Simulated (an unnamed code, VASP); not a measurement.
# Two plane-wave programs on GaSi20H9C23

```
Si C H Ga
1.0
     6.16597    0.00000    0.00000
     0.00000    8.72000    0.00000
     0.00000    0.00000   21.66597
Si C H Ga
20 23 9 1
Cartesian
  0.0000 0.0000 2.5000
  4.6245 2.1800 4.0415
  1.5415 2.1800 4.0415
  3.0830 0.0000 2.5000
  3.0860 0.0372 5.5643
  1.5558 2.2062 7.1665
  4.6133 2.2117 7.1623
  6.1695 0.0413 5.5571
  6.1651 0.2392 8.3728
  3.0896 0.2309 8.4106
  0.0000 4.3600 2.5000
  4.6245 6.5400 4.0415
  1.5415 6.5400 4.0415
  3.0830 4.3600 2.5000
  3.0864 4.3820 5.5923
  1.5527 6.5521 7.1409
  4.6329 6.5377 7.1685
  6.1600 4.3976 5.5546
  6.1343 4.5943 8.3887
  3.1271 4.4042 8.7038
  0.0000 3.2700 4.0415
  3.0830 3.2700 4.0415
  4.6245 1.0900 2.5000
  1.5415 1.0900 2.5000
  3.0800 3.2905 7.1457
  6.1715 3.2673 7.1135
  1.5455 1.1184 5.5914
  4.6266 1.1195 5.5918
  4.6310 1.0862 8.6411
  1.5403 1.0766 8.6479
  0.0000 7.6300 4.0415
  3.0830 7.6300 4.0415
  4.6245 5.4500 2.5000
  1.5415 5.4500 2.5000
  3.0910 7.6142 7.1319
  6.1740 7.6137 7.1066
  1.5423 5.4633 5.5993
  4.6196 5.4720 5.5869
  4.6325 5.4650 8.6636
  1.5443 5.4478 8.6793
  3.1021 3.5221 10.3678
  0.1938 5.5430 11.8444
  2.8133 7.6070 10.9783
  3.9501 2.8285 10.4408
  3.2070 4.2699 11.1728
  2.1820 2.9430 10.5118
  5.4932 6.2127 11.9188
  0.6745 5.4860 12.8299
  -0.1770 4.5504 11.5614
  3.2906 7.3332 11.9307
  3.6305 7.5850 10.2320
  2.4043 8.6178 11.0896
  1.4479 6.2556 10.5090
```

Alike in both runs: task single point; functional PBE; k mesh 3 × 2 × 1; occupations gaussian, width 0.03 eV; no spin polarisation.

|  | VASP | unnamed code |
| --- | --- | --- |
| version | VASP 6.6.1 | unnamed code |
| potentials or method | VASP PAW PBE potentials, release 64 (Si, C, H, Ga_d) | scalar-relativistic, plane waves, PAW |
| plane-wave cutoff (eV) | 520 | 420 |
| valence electrons in the cell | 194 | 194 |

The unnamed code gave:

- rms of the force components (eV/Å): 0.640

**Question.** What did VASP give for the same quantities?

**Answer.** rms of the force components (eV/Å): 0.638.

With one functional, cell and mesh, what is left measures potentials, basis and numerics.

Cost of the runs:

- unnamed code: 2.2 s of wall time on 1 NVIDIA H100 GPU, with 4 threads of an AMD EPYC 7R13 (Zen 3).

Each time is that of a single run on a shared host, so it is rough. A time includes anything else that the run computed. The unnamed code was a development build. These times show the scale of the cost.
